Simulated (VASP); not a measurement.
Input of a VASP 6.6.1 run:

The input INCAR:

```
PREC = Accurate ; ENCUT = 400
EDIFF = 1E-6 ; ISMEAR = 0
SIGMA = 0.1 ; LREAL = F
LASPH = T ; NELM = 120
ALGO = Normal ; ISIF = 2
LWAVE = F ; LCHARG = T
LDIPOL = T ; IDIPOL = 3
DIPOL = 0.5 0.5 0.500 ; GGA = PE
LELF = T ; LVHAR = T
LVACPOTAV = T ; NBANDS = 16
GGA_COMPAT = F ; NELMDL = -8
```

The input KPOINTS:

```
Automatic mesh
0
Gamma
  6 6 1
```

File POSCAR:

```
KAs2
1.0
    4.3337342100      0.0000000000      0.0000000000
   -2.1668676100      3.7531236500      0.0000000000
    0.0000000000      0.0000000000     18.0000000000
K As
1 2
Direct
    0.0000000000      0.0000000000      0.5000000000
    0.6666666700      0.3333333300      0.5891708400
    0.3333333300      0.6666666700      0.4108291600
```

Potentials or basis: VASP PAW PBE potentials, release 64 (K_sv, As).

Command:

```bash
$ cat potpaw_PBE.64/K_sv/POTCAR potpaw_PBE.64/As/POTCAR > POTCAR
$ mpirun -np 1 vasp_std > vasp.out
```

**Question.** What does it give for the band gap on the k mesh?

**Answer.** Zero (an odd number of electrons rules out a gap without spin polarisation).

**Question.** What does it give for the largest force?

**Answer.** 0.384 eV/Å.

Forces in eV/Å, atoms in the order of the input:
```
K    0.000  0.000  0.000
As   0.000  0.000  0.384
As   0.000  0.000 -0.384
```

Caveat: an odd number of electrons without spin polarisation forces a metal; a magnetic or distorted state may lie lower.

Time and hardware: the PBE single point behind this (3 atoms in its input) needed 1.8 min of wall time on one MPI rank of Intel Xeon 8481C. The host was shared with other jobs.
